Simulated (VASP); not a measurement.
# Fe (P6_3/mmc) in VASP: further runs

The runs below take Fe through single point, with r2SCAN.

All numbers are computed with VASP 6.6.1; they aren't measurements. Logs are shortened: lines on timing, memory, paths and dates and some standing lists are left out, and cuts for length are marked.

### Step 1. The cell of the first run

It takes space group P6_3/mmc (No. 194, hexagonal). The conventional cell has a = 3.678 Å, b = 3.678 Å, c = 4.195 Å, α = 90.00°, β = 90.00°, γ = 120.00°. Fe (site symmetry -6m2) has 5 Fe at 2.10 to 2.12 Å within 2.8 Å. Within 2.8 Å of Fe (site symmetry -6m2) lie 3 Fe at 2.12 Å.

This isn't the form of Fe at room conditions, which is bcc.

### Step 2. Single point, r2SCAN

POSCAR reads:

```
Fe
1.0
    3.6778763236      0.0000000000      0.0000000000
   -1.8389381618      3.1851343283      0.0000000000
    0.0000000000      0.0000000000      4.1947056031
Fe
4
Direct
    0.0000000000      0.0000000000      0.2500000000
    0.0000000000      0.0000000000      0.7500000000
    0.3333333333      0.6666666667      0.7500000000
    0.6666666667      0.3333333333      0.2500000000
```

INCAR.step1 reads:

```
SYSTEM = Fe
PREC = Accurate
ENCUT = 760
ISMEAR = 0
SIGMA = 0.1
LREAL = .False.
LASPH = .True.
NELM = 120
NBANDS = 40
GGA = PE
ALGO = Normal
EDIFF = 1E-5
LWAVE = .True.
LCHARG = .False.
GGA_COMPAT = .False.
```

INCAR.step2 reads:

```
SYSTEM = Fe
PREC = Accurate
ENCUT = 760
EDIFF = 1E-6
ISMEAR = 0
SIGMA = 0.1
LREAL = .False.
LASPH = .True.
NELM = 120
ALGO = Normal
ISIF = 2
LWAVE = .False.
LCHARG = .True.
METAGGA = R2SCAN
LMIXTAU = .True.
LELF = .True.
LVHAR = .True.
NBANDS = 40
ISTART = 1
GGA_COMPAT = .False.
```

KPOINTS reads:

```
regular mesh
0
Gamma
  6 6 4
  0 0 0
```

Potentials or basis: VASP PAW PBE potentials, release 64 (Fe_sv).

The run is started by

```
$ cat potpaw_PBE.64/Fe_sv/POTCAR > POTCAR
$ cp INCAR.step1 INCAR
$ mpirun -np 1 vasp_std > vasp.out
$ cp INCAR.step2 INCAR
$ mpirun -np 1 vasp_std > vasp.out
```

OUTCAR:

```text
SYSTEM = Fe
   PREC = Accurate
   ENCUT = 760
   EDIFF = 1E-6
   ISMEAR = 0
   LREAL = .False.
   LASPH = .True.
   NELM = 120
   ISIF = 2
   METAGGA = R2SCAN
   ISTART = 1

 ion  position               nearest neighbor table
   1  0.000  0.000  0.250-   2 2.10   2 2.10   4 2.12   4 2.12   4 2.12
   2  0.000  0.000  0.750-   1 2.10   1 2.10   3 2.12   3 2.12   3 2.12
   3  0.333  0.667  0.750-   2 2.12   2 2.12   2 2.12
   4  0.667  0.333  0.250-   1 2.12   1 2.12   1 2.12

  LATTYP: Found a hexagonal cell.
 ALAT       =     3.6778763236
 C/A-ratio  =     1.1405238333

  Lattice vectors:

 A1 = (   3.6778763236,   0.0000000000,   0.0000000000)
 A2 = (  -1.8389381618,   3.1851343283,   0.0000000000)
 A3 = (   0.0000000000,   0.0000000000,   4.1947056031)

Analysis of symmetry for initial positions (statically):
=====================================================================
 Subroutine PRICEL returns:
 Original cell was already a primitive cell.

 Routine SETGRP: Setting up the symmetry group for a
 hexagonal supercell.

 Subroutine GETGRP returns: Found 24 space group operations
 (whereof 12 operations were pure point group operations)
 out of a pool of 24 trial point group operations.

The static configuration has the point symmetry D_3d.
 The point group associated with its full space group is D_6h.

Analysis of symmetry for dynamics (positions and initial velocities):
=====================================================================
 Subroutine PRICEL returns:
 Original cell was already a primitive cell.

 Routine SETGRP: Setting up the symmetry group for a
 hexagonal supercell.

 Subroutine GETGRP returns: Found 24 space group operations
 (whereof 12 operations were pure point group operations)
 out of a pool of 24 trial point group operations.

The dynamic configuration has the point symmetry D_3d.
 The point group associated with its full space group is D_6h.

 Subroutine INISYM returns: Found 24 space group operations
 (whereof 12 operations are pure point group operations),
 and found     1 'primitive' translations

----------------------------------------------------------------------------------------

                                     Primitive cell

  volume of cell :      49.1390

  direct lattice vectors                    reciprocal lattice vectors
     3.677876324  0.000000000  0.000000000     0.271896038  0.156979251  0.000000000
    -1.838938162  3.185134328  0.000000000     0.000000000  0.313958501  0.000000000
     0.000000000  0.000000000  4.194705603     0.000000000  0.000000000  0.238395753

  length of vectors
     3.677876324  3.677876324  4.194705603     0.313958501  0.313958501  0.238395753

  position of ions in fractional coordinates (direct lattice)
     0.000000000  0.000000000  0.250000000
     0.000000000  0.000000000  0.750000000
     0.333333333  0.666666667  0.750000000
     0.666666667  0.333333333  0.250000000

  ion indices of the primitive-cell ions
   primitive index   ion index
                 1           1
                 2           2
                 3           3
                 4           4

----------------------------------------------------------------------------------------

 KPOINTS: regular mesh

Automatic generation of k-mesh.
 Grid dimensions read from file:
 generate k-points for:    6    6    4

 Generating k-lattice:

  Cartesian coordinates                     Fractional coordinates (reciprocal lattice)
     0.045316006  0.026163208  0.000000000     0.166666667  0.000000000  0.000000000
     0.000000000  0.052326417  0.000000000     0.000000000  0.166666667  0.000000000
     0.000000000  0.000000000  0.059598938     0.000000000  0.000000000  0.250000000

  Length of vectors
     0.052326417  0.052326417  0.059598938

  Shift w.r.t. Gamma in fractional coordinates (k-lattice)
     0.000000000  0.000000000  0.000000000

 Subroutine IBZKPT returns following result:
 ===========================================

 Found     21 irreducible k-points:

 Following reciprocal coordinates:
            Coordinates               Weight
  0.000000  0.000000  0.000000      1.000000
  0.166667  0.000000  0.000000      6.000000
  0.333333  0.000000  0.000000      6.000000
  0.500000  0.000000  0.000000      3.000000
  0.166667  0.166667  0.000000      6.000000
  0.333333  0.166667  0.000000     12.000000
[... 13 lines left out ...]
  0.333333  0.166667  0.500000     12.000000
  0.333333  0.333333  0.500000      2.000000
   k-points           NKPTS =     21   k-points in BZ     NKDIM =     21   number of bands    NBANDS=     40
   number of dos      NEDOS =    301   number of ions     NIONS =      4
   total plane-waves  NPLWV =  51840
   dimension x,y,z NGX =    36 NGY =   36 NGZ =   40
   dimension x,y,z NGXF=    72 NGYF=   72 NGZF=   80
   ions per type =               4
   NGX,Y,Z   is equivalent  to a cutoff of  16.27, 16.27, 15.85 a.u.
   NGXF,Y,Z  is equivalent  to a cutoff of  32.55, 32.55, 31.71 a.u.
 SYSTEM =  Fe
   PREC   = accura    normal or accurate (medium, high low for compatibility)
   ISTART =      1    job   : 0-new  1-cont  2-samecut
   ICHARG =      0    charge: 1-file 2-atom 10-const
   ISPIN  =      1    spin polarized calculation?
   LNONCOLLINEAR =      F non collinear calculations
   LSORBIT =      F    spin-orbit coupling
   LASPH  =      T    aspherical Exc in radial PAW
   ENCUT  =  760.0 eV  55.86 Ry    7.47 a.u.   8.27  8.27  9.43*2*pi/ulx,y,z
   NELM   =    120;   NELMIN=  2; NELMDL=  0     # of ELM steps
   EDIFF  = 0.1E-05   stopping-criterion for ELM
   LREAL  =      F    real-space projection
   EDIFFG = 0.1E-04   stopping-criterion for IOM
   NSW    =      0    number of steps for IOM
   IBRION =     -1    ionic relax: 0-MD 1-quasi-New 2-CG
   NFREE  =      0    steps in history (QN), initial steepest desc. (CG)
   ISIF   =      2    stress and relaxation
   ISYM   =      2    0-nonsym 1-usesym 2-fastsym
   POTIM  = 0.5000    time-step for ionic-motion
   TEBEG  =    0.0;   TEEND  =   0.0 temperature during run
   PSTRESS=    0.0 pullay stress
   NELECT =      64.0000    total number of electrons
   NUPDOWN=      -1.0000    fix difference up-down
   EMIN   =  10.00;   EMAX   =-10.00  energy-range for DOS
   EFERMI =   0.00;   METHOD = LEGACY
   ISMEAR =     0;   SIGMA  =   0.10  broadening in eV -4-tet -1-fermi 0-gaus
   EFERMI_NEDOS =   21; number of points for ismear=-14 and -15
   IALGO  =     38    algorithm
   IMIX   =      4    mixing-type and parameters
     AMIX     =   0.40;   BMIX     =  1.00
     AMIX_MAG =   1.60;   BMIX_MAG =  1.00
  volume/ion in A,a.u.               =      12.28        82.90
  Fermi-wavevector in a.u.,A,eV,Ry     =   1.787829  3.378507 43.488756  3.196333
  Thomas-Fermi vector in A             =   2.851129
   LORBIT       =      0    0 simple, 1 ext, 2 COOP (PROOUT), +10 PAW based schemes
   METAGGA = R2SCAN    functional components
   LHFCALC =     F    Hartree Fock is set to
   AEXX    =    0.0000 exact exchange contribution
   IVDW    =     0    specifies the selected vdW correction
   LEPSILON=     F    determine dielectric tensor
   LRPA    =     F    only Hartree local field effects (RPA)
 non-spin polarized calculation
 Gauss-broadening in eV      SIGMA  =   0.10
  energy-cutoff  :      760.00
  volume of cell :       49.14
 maximum number of plane-waves:      2356
 NGX is ok and might be reduce to    36

 number of electron      63.9999991 magnetization

 Free energy of the ion-electron system (eV)
  ---------------------------------------------------
  ext. energy  EPLUGINS =         0.00000000
  ---------------------------------------------------
  free energy    TOTEN  =       -50.68575900 eV

  energy without entropy =      -50.62856184  energy(sigma->0) =      -50.65716042

 E-fermi :  11.0883     XC(G=0): -14.1130

 val. band max:       11.0868409940   @ k =   0.3333   0.0000   0.5000
 cond. band min:      11.0913984846   @ k =   0.3333   0.0000   0.5000
 fundamental gap:      0.0045574905
 Fermi energy:        11.0883357251

 k-point     1 :       0.0000    0.0000    0.0000
  band No.  band energies     occupation
      1     -79.8458      2.00000
      2     -79.6397      2.00000
      3     -79.2008      2.00000
      4     -79.1811      2.00000
      5     -45.2817      2.00000
      6     -44.7009      2.00000
[... 32 lines left out ...]
     39      18.2467      0.00000
     40      19.4748      0.00000

 k-point     2 :       0.1667    0.0000    0.0000
  band No.  band energies     occupation
      1     -79.8385      2.00000
      2     -79.6303      2.00000
      3     -79.2082      2.00000
      4     -79.1914      2.00000
      5     -45.2792      2.00000
      6     -44.7190      2.00000
[... 32 lines left out ...]
     39      16.6340      0.00000
     40      17.4172      0.00000

 k-point     3 :       0.3333    0.0000    0.0000
  band No.  band energies     occupation
      1     -79.8232      2.00000
      2     -79.6100      2.00000
      3     -79.2230      2.00000
      4     -79.2139      2.00000
      5     -45.2742      2.00000
      6     -44.7524      2.00000
[... 32 lines left out ...]
     39      15.0355      0.00000
     40      15.2275      0.00000

 k-point     4 :       0.5000    0.0000    0.0000
  band No.  band energies     occupation
      1     -79.8153      2.00000
      2     -79.5990      2.00000
      3     -79.2288      2.00000
      4     -79.2279      2.00000
      5     -45.2717      2.00000
      6     -44.7681      2.00000
[... 32 lines left out ...]
     39      13.5917      0.00000
     40      17.2092      0.00000
[... 643 lines left out ...]
     39      17.0756      0.00000
     40      17.0756      0.00000

 k-point    20 :       0.3333    0.1667    0.5000
  band No.  band energies     occupation
      1     -79.7078      2.00000
      2     -79.7078      2.00000
      3     -79.2286      2.00000
      4     -79.2286      2.00000
      5     -44.7132      2.00000
      6     -44.7132      2.00000
[... 32 lines left out ...]
     39      14.3222      0.00000
     40      14.3222      0.00000

 k-point    21 :       0.3333    0.3333    0.5000
  band No.  band energies     occupation
      1     -79.7031      2.00000
      2     -79.7031      2.00000
      3     -79.2335      2.00000
      4     -79.2335      2.00000
      5     -44.7318      2.00000
      6     -44.7318      2.00000
[... 32 lines left out ...]
     39      13.4338      0.00000
     40      13.4338      0.00000

------------------------ aborting loop because EDIFF is reached ----------------------------------------

  FORCE on cell =-STRESS in cart. coord.  units (eV):
  Direction    XX          YY          ZZ          XY          YZ          ZX
  --------------------------------------------------------------------------------------
  -------------------------------------------------------------------------------------
  Total       -0.1616853     -0.1616853     -0.1116336      0.0000000     -0.0000000      0.0000000
  in kB       -5.2717502     -5.2717502     -3.6398134      0.0000000     -0.0000000      0.0000000
  external PRESSURE =      -4.7277713 kB  Pullay stress =       0.0000000 kB

 VOLUME and BASIS-vectors are now :
 -----------------------------------------------------------------------------
  energy-cutoff  :      760.00
  volume of cell :       49.14
      direct lattice vectors                 reciprocal lattice vectors
     3.677876324  0.000000000  0.000000000     0.271896038  0.156979251  0.000000000
    -1.838938162  3.185134328  0.000000000     0.000000000  0.313958501  0.000000000
     0.000000000  0.000000000  4.194705603     0.000000000  0.000000000  0.238395753

 POSITION                                       TOTAL-FORCE (eV/Angst)
 -----------------------------------------------------------------------------------
      0.00000      0.00000      1.04868        -0.000000     -0.000000      0.000000
      0.00000      0.00000      3.14603        -0.000000      0.000000      0.000000
     -0.00000      2.12342      3.14603         0.000000     -0.000000      0.000000
      1.83894      1.06171      1.04868        -0.000000      0.000000     -0.000000
 -----------------------------------------------------------------------------------
    total drift:                               -0.000000      0.000000     -0.000000

  FREE ENERGIE OF THE ION-ELECTRON SYSTEM (eV)
  ---------------------------------------------------
  free  energy   TOTEN  =       -50.6857590010 eV

  energy  without entropy=      -50.6285618373  energy(sigma->0) =      -50.65716042
```

Run time: 4.8 min. Hardware: 1 thread of AMD EPYC 7R13 (Zen 3), shared host; peak memory 0.21 GiB.

What came out:

| Item | Value |
| --- | --- |
| Free energy | -50.6858 eV |
| Pressure | -0.5 GPa |
| Band gap on the k mesh | zero (bands 32 and 33 overlap by 1.00 eV) |

Stress tensor (GPa, compression positive):
```
-0.53  0.00  0.00
 0.00 -0.53  0.00
 0.00  0.00 -0.36
```

Caveat: the k points lie up to 0.37 Å⁻¹ apart, too coarse for converged energies and pressures of a metal; the PAW data sets were made with another functional, which shifts forces and pressure a little; the run has no spin polarisation.

### Step 3. Single point, r2SCAN

This run uses another cell than the first one, of 12.32 Å³/atom.

POSCAR reads:

```
Fe
1.0
    3.6675827858      0.0000000000      0.0000000000
   -1.8337913929      3.1762198630      0.0000000000
    0.0000000000      0.0000000000      4.2321003042
Fe
4
Direct
    0.0000000000      0.0000000000      0.2500000000
    0.0000000000      0.0000000000      0.7500000000
    0.3333333333      0.6666666667      0.7500000000
    0.6666666667      0.3333333333      0.2500000000
```

INCAR.step1 reads:

```
  ALGO = Normal
  EDIFF = 1E-5
  ENCUT = 760
  GGA = PE
  GGA_COMPAT = F
  ISMEAR = 0
  LASPH = T
  LCHARG = F
  LREAL = F
  LWAVE = T
  NBANDS = 40
  NELM = 120
  PREC = Accurate
  SIGMA = 0.1
```

INCAR.step2 reads:

```
  ALGO = Normal
  EDIFF = 1E-6
  ENCUT = 760
  GGA_COMPAT = F
  ISIF = 2
  ISMEAR = 0
  ISTART = 1
  LASPH = T
  LCHARG = F
  LMIXTAU = T
  LREAL = F
  LWAVE = F
  METAGGA = R2SCAN
  NBANDS = 40
  NELM = 120
  PREC = Accurate
  SIGMA = 0.1
```

KPOINTS reads:

```
k-points
0
Gamma
  9 9 2
```

Potentials or basis: VASP PAW PBE potentials, release 64 (Fe_sv).

The run is started by

```
$ cat potpaw_PBE.64/Fe_sv/POTCAR > POTCAR
$ cp INCAR.step1 INCAR
$ mpirun -np 1 vasp_std > vasp.out
$ cp INCAR.step2 INCAR
$ mpirun -np 1 vasp_std > vasp.out
```

It took 6.1 min on 1 thread of Intel Xeon Platinum 8259CL at 2.50GHz (Skylake/Cascade Lake), shared host; peak memory 0.25 GiB.

Results (log left out):

```yaml
Free_energy: -50.7735 eV
Pressure: -0.5 GPa
Band_gap_on_the_k_mesh: zero (bands 32 and 33 overlap by 0.81 eV)
```

Stress tensor (GPa, compression positive):
```
-0.45  0.00  0.00
 0.00 -0.45  0.00
 0.00  0.00 -0.61
```

Levels at points of the mesh, in eV from the Fermi level:
```
           k point  band 30  band 31  band 32  band 33  band 34  band 35
(0.00, 0.00, 0.00)    -1.32    -1.32    -0.67    -0.31     0.31     0.31
(0.00, 0.00, 0.50)    -1.09    -1.09    -1.09    -0.31    -0.31     0.01
```

Caveat: the k points lie up to 0.74 Å⁻¹ apart, too coarse for converged energies and pressures of a metal; the PAW data sets were made with another functional, which shifts forces and pressure a little; the run has no spin polarisation. Spin polarisation is off, so any magnetic state and its effect on volume and gap are missing.
